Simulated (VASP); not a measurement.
# TaN (P-6m2) in VASP: further runs

TaN is run at these levels: LDA; tasks: vibrations by perturbation theory.

Program: VASP 6.6.1. These are calculated values, not measurements. Logs are shortened: lines on timing, memory, paths and dates and some standing lists are left out, and cuts for length are marked.

**1. The cell of the first run**

Symmetry: P-6m2, No. 187, hexagonal system. Conventional cell: a = 2.915 Å, b = 2.915 Å, c = 2.857 Å, α = 90.00°, β = 90.00°, γ = 120.00°. Within 3.0 Å of Ta (site symmetry -6m2) lie 6 N at 2.21 Å and 8 Ta at 2.86 to 2.92 Å. N (site symmetry -6m2) has 6 Ta at 2.21 Å and 8 N at 2.86 to 2.92 Å within 3.0 Å.

**2. Vibrations by perturbation theory, LDA**

Input file INCAR:

```
SYSTEM = TaN
  ALGO = Normal
  EDIFF = 1E-8
  ENCUT = 520
  IBRION = 8
  ISIF = 2
  ISMEAR = -1
  LASPH = .TRUE.
  LCHARG = .FALSE.
  LREAL = .FALSE.
  LWAVE = .FALSE.
  NBANDS = 15
  NELM = 80
  NSW = 1
  PREC = Accurate
  SIGMA = 0.15
```

Input file KPOINTS:

```
k-points
0
G
  18 18 14
  0 0 0
```

Input file POSCAR:

```
TaN
1.0
    2.9152356233      0.0000000000      0.0000000000
   -1.4576178116      2.5246681078      0.0000000000
    0.0000000000      0.0000000000      2.8574915546
Ta N
1 1
Direct
    0.3333333333      0.6666666667      0.5000000000
    0.0000000000      0.0000000000      0.0000000000
```

Potentials or basis: VASP PAW LDA potentials, release 64 (Ta_pv, N).

Run with:

```
> cat potpaw_LDA.64/Ta_pv/POTCAR potpaw_LDA.64/N/POTCAR > POTCAR
> mpirun -np 1 vasp_std > vasp.out
```

OUTCAR:

```text
SYSTEM = TaN
   EDIFF = 1E-8
   ENCUT = 520
   IBRION = 8
   ISIF = 2
   ISMEAR = -1
   LASPH = .TRUE.
   LREAL = .FALSE.
   NELM = 80
   NSW = 1
   PREC = Accurate

 ion  position               nearest neighbor table
   1  0.333  0.667  0.500-   2 2.21   2 2.21   2 2.21   2 2.21   2 2.21   2 2.21
   2  0.000  0.000  0.000-   1 2.21   1 2.21   1 2.21   1 2.21   1 2.21   1 2.21

  LATTYP: Found a hexagonal cell.
 ALAT       =     2.9152356233
 C/A-ratio  =     0.9801923151

  Lattice vectors:

 A1 = (   2.9152356233,   0.0000000000,   0.0000000000)
 A2 = (  -1.4576178116,   2.5246681078,   0.0000000000)
 A3 = (   0.0000000000,   0.0000000000,   2.8574915546)

Analysis of symmetry for initial positions (statically):
=====================================================================
 Subroutine PRICEL returns:
 Original cell was already a primitive cell.

 Routine SETGRP: Setting up the symmetry group for a
 hexagonal supercell.

 Subroutine GETGRP returns: Found 12 space group operations
 (whereof 12 operations were pure point group operations)
 out of a pool of 24 trial point group operations.

The static configuration has the point symmetry D_3h.

Analysis of symmetry for dynamics (positions and initial velocities):
=====================================================================
 Subroutine PRICEL returns:
 Original cell was already a primitive cell.

 Routine SETGRP: Setting up the symmetry group for a
 hexagonal supercell.

 Subroutine GETGRP returns: Found 12 space group operations
 (whereof 12 operations were pure point group operations)
 out of a pool of 24 trial point group operations.

The dynamic configuration has the point symmetry D_3h.

 Subroutine INISYM returns: Found 12 space group operations
 (whereof 12 operations are pure point group operations),
 and found     1 'primitive' translations

[... 591 lines left out ...]
  Total       -0.1470152     -0.1470152     -0.1196348     -0.0000000      0.0000000      0.0000000
  in kB      -11.1997884    -11.1997884     -9.1139163     -0.0000000      0.0000000      0.0000000
  external PRESSURE =     -10.5044977 kB  Pullay stress =       0.0000000 kB

 VOLUME and BASIS-vectors are now :
 -----------------------------------------------------------------------------
  energy-cutoff  :      520.00
  volume of cell :       21.03
      direct lattice vectors                 reciprocal lattice vectors
     2.915235623  0.000000000  0.000000000     0.343025446  0.198045834  0.000000000
    -1.457617812  2.524668108  0.000000000     0.000000000  0.396091667  0.000000000
     0.000000000  0.000000000  2.857491555     0.000000000  0.000000000  0.349957290

 POSITION                                       TOTAL-FORCE (eV/Angst)
 -----------------------------------------------------------------------------------
     -0.00000      1.68311      1.42875         0.000000     -0.000000      0.000000
      0.00000      0.00000      0.00000        -0.000000      0.000000      0.000000
 -----------------------------------------------------------------------------------
    total drift:                                0.000000     -0.000000     -0.000000

  FREE ENERGIE OF THE ION-ELECTRON SYSTEM (eV)
  ---------------------------------------------------
  free  energy   TOTEN  =       -24.7218504719 eV

  energy  without entropy=      -24.7110415146  energy(sigma->0) =      -24.71644599

[... ionic steps 2 to 3 ...]

--------------------------------------- Ionic step        4  -------------------------------------------

------------------------ aborting loop because EDIFF is reached ----------------------------------------
[... 11 lines left out ...]
[... ionic steps 8 to 8 ...]

--------------------------------------- Ionic step        9  -------------------------------------------

 Free energy of the ion-electron system (eV)
  ---------------------------------------------------
  ---------------------------------------------------
  free energy    TOTEN  =        -0.23100057 eV

  energy without entropy =       -0.23100057

------------------------ aborting loop because EDIFF is reached ----------------------------------------

 INTERNAL STRAIN TENSOR  FOR ION    2  DIRECTION 3   (eV/Angst):
 -----------------------------------------------------------------------------
     0.00330  0.00000 -0.00000
     0.00000  0.00330  0.00000
    -0.00000  0.00000  0.00923

 INTERNAL STRAIN TENSOR FOR ION    2 for displacements in x,y,z  (eV/Angst):
          X           Y           Z          XY          YZ          ZX
  --------------------------------------------------------------------------------
  x    -0.00000     0.00000    -0.00000    -2.57492     0.00000     0.00000
  y    -2.57492     2.57492    -0.00000     0.00000     0.00000     0.00000
  z     0.00000     0.00000     0.00000     0.00000     0.00000     0.00000

 SECOND DERIVATIVES (NOT SYMMETRIZED)
 ------------------------------------
               1X          1Y          1Z          2X          2Y          2Z
  1X   -13.807258   -0.000000    0.000000   13.807258    0.000000    0.000000
  1Y    -0.000000  -13.807258    0.000000    0.000000   13.807258    0.000000
  1Z     0.000000    0.000000  -15.155665   -0.000000    0.000000   15.155665
  2X    13.808635    0.000000    0.000000  -13.808635   -0.000000    0.000000
  2Y     0.000000   13.808635    0.000000   -0.000000  -13.808635    0.000000
  2Z    -0.000000    0.000000   15.161777    0.000000    0.000000  -15.161777

 Eigenvectors and eigenvalues of the dynamical matrix
 ----------------------------------------------------

   1 f  =   16.885875 THz   106.097082 2PiTHz  563.252162 cm-1    69.834336 meV
             X         Y         Z           dx          dy          dz
     -0.000000  1.683112  1.428746     0.000000    0.000000   -0.267940
      0.000000  0.000000  0.000000    -0.000000   -0.000000    0.963436
[... 21 lines left out ...]
   6 f/i=    0.000879 THz     0.005521 2PiTHz    0.029311 cm-1     0.003634 meV
             X         Y         Z           dx          dy          dz
     -0.000000  1.683112  1.428746    -0.000000   -0.000000    0.963436
      0.000000  0.000000  0.000000    -0.000000   -0.000000    0.267940

--------------------------------------------------------------------------------------------------------

 ELASTIC MODULI CONTR FROM IONIC RELAXATION (kBar)
 Direction    XX          YY          ZZ          XY          YZ          ZX
 --------------------------------------------------------------------------------
 XX         -21.5335     21.5335     -0.0000     -0.0000     -0.0000     -0.0000
 YY          21.5335    -21.5335      0.0000     -0.0000      0.0000      0.0000
 ZZ          -0.0000      0.0000     -0.0000     -0.0000     -0.0000     -0.0000
 XY          -0.0000     -0.0000     -0.0000    -21.5335      0.0000     -0.0000
 YZ          -0.0000      0.0000     -0.0000      0.0000     -0.0000     -0.0000
 ZX          -0.0000      0.0000     -0.0000     -0.0000     -0.0000     -0.0000
 --------------------------------------------------------------------------------
```

OSZICAR:

```text
N       E                     dE             d eps       ncg     rms          rms(c)
DAV:   1     0.884443486266E+02    0.88444E+02   -0.88070E+03  8880   0.113E+03
DAV:   2    -0.245935597619E+02   -0.11304E+03   -0.10666E+03 10707   0.301E+02
DAV:   3    -0.272523526354E+02   -0.26588E+01   -0.26476E+01 10616   0.424E+01
DAV:   4    -0.272615795962E+02   -0.92270E-02   -0.92227E-02 11211   0.280E+00
[... 81 lines left out ...]
RMM:   9    -0.231000727528E+00   -0.79018E-06    0.15150E-08 24223   0.158E-04    0.164E-05
RMM:  10    -0.231000534622E+00    0.19291E-06    0.19410E-09 25724   0.428E-05    0.489E-06
RMM:  11    -0.231000560999E+00   -0.26377E-07    0.13390E-09 25244   0.109E-05    0.952E-07
RMM:  12    -0.231000574596E+00   -0.13597E-07    0.19750E-09 24267   0.348E-06    0.387E-07
RMM:  13    -0.231000572469E+00    0.21273E-08    0.16719E-10 13256   0.112E-06    0.606E-08
 Linear response finished
```

Wall time 30 min (1 thread of Intel Xeon 8259CL, shared host); peak memory 0.89 GiB.

Results:

```
Highest phonon frequency at Γ : 563 cm⁻¹
```

Phonon frequencies in cm⁻¹ (negative: imaginary):
| q point | frequencies |
| --- | --- |
| (0.000, 0.000, 0.000) | 0 0 0 538 538 563 |

Caveat: the cell stands under pressure or tension, which shifts response properties; spin-orbit coupling is left out, which moves the levels of the heavy elements.

**3. Vibrations by perturbation theory, LDA**

This run uses another cell than the first one, of 9.39 Å³/atom.

Input file INCAR:

```
ALGO = Normal
EDIFF = 1E-8
ENCUT = 520
IBRION = 8
ISIF = 2
ISMEAR = -1
LASPH = T
LCHARG = F
LREAL = F
LWAVE = F
NBANDS = 15
NELM = 80
NSW = 1
PREC = Accurate
SIGMA = 0.15
```

Input file KPOINTS:

```
k-points
0
Gamma
  18 18 14
```

Input file POSCAR:

```
TaN
1.0
    2.7999451953      0.0000000000      0.0000000000
   -1.3999725977      2.4248236683      0.0000000000
    0.0000000000      0.0000000000      2.7657430965
Ta N
1 1
Direct
    0.3333333333      0.6666666667      0.5000000000
    0.0000000000      0.0000000000      0.0000000000
```

Potentials or basis: VASP PAW LDA potentials, release 64 (Ta_pv, N).

Run with:

```
> cat potpaw_LDA.64/Ta_pv/POTCAR potpaw_LDA.64/N/POTCAR > POTCAR
> mpirun -np 1 vasp_std > vasp.out
```

OUTCAR:

```text
EDIFF = 1E-8
   ENCUT = 520
   IBRION = 8
   ISIF = 2
   ISMEAR = -1
   LASPH = T
   LREAL = F
   NELM = 80
   NSW = 1
   PREC = Accurate

 ion  position               nearest neighbor table
   1  0.333  0.667  0.500-   2 2.13   2 2.13   2 2.13   2 2.13   2 2.13   2 2.13
   2  0.000  0.000  0.000-   1 2.13   1 2.13   1 2.13   1 2.13   1 2.13   1 2.13

  LATTYP: Found a hexagonal cell.
 ALAT       =     2.7999451953
 C/A-ratio  =     0.9877847256

  Lattice vectors:

 A1 = (   2.7999451953,   0.0000000000,   0.0000000000)
 A2 = (  -1.3999725977,   2.4248236683,   0.0000000000)
 A3 = (   0.0000000000,   0.0000000000,   2.7657430965)

Analysis of symmetry for initial positions (statically):
=====================================================================
 Subroutine PRICEL returns:
 Original cell was already a primitive cell.

 Routine SETGRP: Setting up the symmetry group for a
 hexagonal supercell.

 Subroutine GETGRP returns: Found 12 space group operations
 (whereof 12 operations were pure point group operations)
 out of a pool of 24 trial point group operations.

The static configuration has the point symmetry D_3h.

Analysis of symmetry for dynamics (positions and initial velocities):
=====================================================================
 Subroutine PRICEL returns:
 Original cell was already a primitive cell.

 Routine SETGRP: Setting up the symmetry group for a
 hexagonal supercell.

 Subroutine GETGRP returns: Found 12 space group operations
 (whereof 12 operations were pure point group operations)
[... 616 lines left out ...]
 -----------------------------------------------------------------------------------
    total drift:                                0.000000     -0.000000     -0.000000

  FREE ENERGIE OF THE ION-ELECTRON SYSTEM (eV)
  ---------------------------------------------------
  free  energy   TOTEN  =       -24.3901167300 eV

  energy  without entropy=      -24.3785510645  energy(sigma->0) =      -24.38433390

[... ionic steps 2 to 3 ...]

--------------------------------------- Ionic step        4  -------------------------------------------

------------------------ aborting loop because EDIFF is reached ----------------------------------------
[... 11 lines left out ...]
[... ionic steps 8 to 8 ...]

--------------------------------------- Ionic step        9  -------------------------------------------

 Free energy of the ion-electron system (eV)
  ---------------------------------------------------
  ---------------------------------------------------
  free energy    TOTEN  =        -0.23415411 eV

  energy without entropy =       -0.23415410

------------------------ aborting loop because EDIFF is reached ----------------------------------------

 INTERNAL STRAIN TENSOR  FOR ION    2  DIRECTION 3   (eV/Angst):
 -----------------------------------------------------------------------------
     0.00319  0.00000 -0.00000
    -0.00000  0.00319  0.00000
     0.00000  0.00000  0.01205

 INTERNAL STRAIN TENSOR FOR ION    2 for displacements in x,y,z  (eV/Angst):
          X           Y           Z          XY          YZ          ZX
  --------------------------------------------------------------------------------
  x     0.00000    -0.00000    -0.00000    -8.08418     0.00000     0.00000
  y    -8.08418     8.08418     0.00000    -0.00000     0.00000     0.00000
  z     0.00000     0.00000     0.00000     0.00000    -0.00000    -0.00000

 SECOND DERIVATIVES (NOT SYMMETRIZED)
 ------------------------------------
               1X          1Y          1Z          2X          2Y          2Z
  1X   -19.665440    0.000000    0.000000   19.665440   -0.000000    0.000000
  1Y     0.000000  -19.665440    0.000000   -0.000000   19.665440    0.000000
  1Z    -0.000000    0.000000  -24.042140    0.000000   -0.000000   24.042140
  2X    19.656777   -0.000000    0.000000  -19.656777    0.000000    0.000000
  2Y    -0.000000   19.656777    0.000000    0.000000  -19.656777    0.000000
  2Z     0.000000    0.000000   24.039889   -0.000000    0.000000  -24.039889

 Eigenvectors and eigenvalues of the dynamical matrix
 ----------------------------------------------------

   1 f  =   21.262900 THz   133.598741 2PiTHz  709.253999 cm-1    87.936249 meV
             X         Y         Z           dx          dy          dz
     -0.000000  1.616549  1.382872    -0.000000    0.000000   -0.268002
      0.000000  0.000000  0.000000     0.000000   -0.000000    0.963418
[... 21 lines left out ...]
   6 f/i=    0.001094 THz     0.006873 2PiTHz    0.036486 cm-1     0.004524 meV
             X         Y         Z           dx          dy          dz
     -0.000000  1.616549  1.382872    -0.924112    0.272341   -0.000000
      0.000000  0.000000  0.000000    -0.257112    0.075772   -0.000000

--------------------------------------------------------------------------------------------------------

 ELASTIC MODULI CONTR FROM IONIC RELAXATION (kBar)
 Direction    XX          YY          ZZ          XY          YZ          ZX
 --------------------------------------------------------------------------------
 XX        -241.8426    241.8426      0.0000      0.0000     -0.0000     -0.0000
 YY         241.8426   -241.8426     -0.0000      0.0000      0.0000      0.0000
 ZZ           0.0000     -0.0000     -0.0000     -0.0000      0.0000      0.0000
 XY           0.0000      0.0000     -0.0000   -241.8426      0.0000      0.0000
 YZ          -0.0000      0.0000      0.0000      0.0000     -0.0000     -0.0000
 ZX          -0.0000      0.0000      0.0000      0.0000     -0.0000     -0.0000
 --------------------------------------------------------------------------------
```

OSZICAR:

```text
N       E                     dE             d eps       ncg     rms          rms(c)
DAV:   1     0.884229380028E+02    0.88423E+02   -0.87866E+03  8880   0.115E+03
DAV:   2    -0.244050313227E+02   -0.11283E+03   -0.10642E+03 10763   0.306E+02
DAV:   3    -0.268963438966E+02   -0.24913E+01   -0.24818E+01 10833   0.417E+01
DAV:   4    -0.269035342973E+02   -0.71904E-02   -0.71880E-02 10931   0.254E+00
[... 75 lines left out ...]
RMM:   7    -0.234153109000E+00    0.12093E-04   -0.10494E-07 23733   0.217E-03    0.259E-04
RMM:   8    -0.234153780382E+00   -0.67138E-06   -0.43836E-09 26356   0.556E-04    0.769E-05
RMM:   9    -0.234154175626E+00   -0.39524E-06    0.18395E-09 25223   0.152E-04    0.124E-05
RMM:  10    -0.234154113011E+00    0.62615E-07    0.14914E-09 26838   0.387E-05    0.408E-06
RMM:  11    -0.234154107749E+00    0.52619E-08   -0.12575E-09 24719   0.106E-05    0.809E-07
 Linear response finished
```

stdout:

```text
POSCAR found type information on POSCAR TaN
 POSCAR found :  2 types and       2 ions
 scaLAPACK will be used
 LDA part: xc-table for (Slater(with rela. corr.)+CA(PZ))
 , standard interpolation
 POSCAR, INCAR and KPOINTS ok, starting setup
 FFT: planning ... GRIDC
 FFT: planning ... GRID_SOFT
 FFT: planning ... GRID
 WAVECAR not read
 entering main loop
 Linear response reoptimize wavefunctions to high precision
 Linear response DOF=           4
 Linear response progress:
 first order change of Fermi-energy  -0.10899E-04
 force on displaced ion       1 direction 1 : -19.665   0.001   0.000
 Linear response progress:
 first order change of Fermi-energy  -0.14652E-02
 force on displaced ion       1 direction 3 :  -0.000  -0.000 -24.042
 Linear response progress:
 first order change of Fermi-energy   0.51407E-05
 force on displaced ion       2 direction 1 : -19.657   0.001   0.000
 Linear response progress:
 first order change of Fermi-energy   0.15387E-03
 force on displaced ion       2 direction 3 :  -0.000   0.000 -24.040
 Linear response finished
```

Wall time 25 min (1 thread of Oxide Virtual Turin-like, shared host); peak memory 0.78 GiB.

Results:

| Property | Result |
| --- | --- |
| Highest phonon frequency at Γ | 709 cm⁻¹ |

Phonon frequencies in cm⁻¹ (negative: imaginary):
```tsv
q point	frequencies
(0.000, 0.000, 0.000)	0 0 0 641 641 709
```

Caveat: the cell stands under pressure or tension, which shifts response properties; spin-orbit coupling is left out, which moves the levels of the heavy elements.
